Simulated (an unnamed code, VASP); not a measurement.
# One calculation of Mo, two programs

```
CELL_PARAMETERS angstrom
4.40008 0.00000 0.00000
-2.20004 3.81058 0.00000
0.00000 0.00000 27.57427
ATOMIC_POSITIONS crystal
Mo 0.66667 0.33333 0.28194
Mo 0.33333 0.66667 0.30736
Mo 0.00000 0.00000 0.33304
Mo 0.66667 0.33333 0.37003
Mo 0.33333 0.66667 0.40199
Mo 0.00000 0.00000 0.43531
Mo 0.66667 0.33333 0.46736
Mo 0.33333 0.66667 0.50000
Mo 0.00000 0.00000 0.53264
Mo 0.66667 0.33333 0.56469
Mo 0.33333 0.66667 0.59801
Mo 0.00000 0.00000 0.62997
Mo 0.66667 0.33333 0.66696
Mo 0.33333 0.66667 0.69264
Mo 0.00000 0.00000 0.71806
```

Alike in both runs: functional LDA; k mesh 9 × 9 × 1; occupations gaussian, width 0.1 eV; no spin polarisation.

The unnamed code relaxed the structure, and its values are those at the end. VASP's run is a single point on that final structure, the one shown.

|  | VASP | unnamed code |
| --- | --- | --- |
| version | VASP 6.6.1 | unnamed code |
| potentials or method | VASP PAW LDA potentials, release 64 (Mo_sv) | scalar-relativistic, plane waves, PAW |
| plane-wave cutoff (eV) | 520 | 420 |
| valence electrons in the cell | 210 | 210 |

VASP gave:

| Item | Value |
| --- | --- |
| gap on the k mesh at the Fermi level (eV) | none |
| rms of the force components (eV/Å) | 0.033 |

Task: Estimate the unnamed code's values.

Result: gap on the k mesh at the Fermi level (eV): none; rms of the force components (eV/Å): 0.004.

LDA's correlation is that of Perdew and Zunger in VASP and of Perdew and Wang (1992) in the unnamed code. A gap of «none» marks a metal or a gap that the smearing closes. The unnamed code's warnings: xc potential rough in thin density.

Time and hardware:

- unnamed code: 88 s of wall time on 2 threads of an AMD EPYC 9R45 (Zen 5), started by `dft run input.yaml --threads 2 --pin off --max-ram 5120MiB --backend cpu --events-out ev --progress --plain --runs-dir out`.

Each run was timed once on a host shared with other jobs, which can slow it. The unnamed code's time covers its whole relaxation, of 6 steps. The unnamed code was a development build. These times show the scale of the cost.
